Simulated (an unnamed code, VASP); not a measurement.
Two plane-wave programs on Cd2SeS

```
Cd Se S
1.0
     4.26154    0.00000    0.00000
    -2.13077    3.69060    0.00000
     0.00000    0.00000    6.94898
Cd Se S
2 1 1
Direct
  0.00000 0.00000 0.49023
  0.33333 0.66667 0.00964
  0.33333 0.66667 0.62575
  0.00000 0.00000 0.12238
```

Alike in both runs: task single point; functional PBEsol; k mesh 6 × 6 × 4; no spin polarisation.

|  | VASP | unnamed code |
| --- | --- | --- |
| version | VASP 6.6.1 | unnamed code |
| potentials or method | VASP PAW PBE potentials, release 64 (Cd, Se, S), cutoff 500 eV | plane waves, PAW |
| occupations | methfessel-paxton of order 1, width 0.02 eV | cold, width 0.02 eV |
| valence electrons in the cell | 36 | 62 |

The unnamed code gave:

```
pressure (GPa) : -1.8
```

Estimate VASP's values.

pressure (GPa): -1.5.

VASP's potentials were made for PBE, not for PBEsol. VASP's potentials hold 36 valence electrons a cell and the unnamed code's 62, so a difference there can come from the potentials and not from the codes.

How long it took:

- unnamed code: 8.3 s of wall time on 1 thread of an Intel Xeon at 2.3 GHz.

Each time is that of a single run on a host shared with other jobs, which can slow it. A run may also have computed things that aren't shown. The unnamed code was a development build. These times show the scale of the cost.
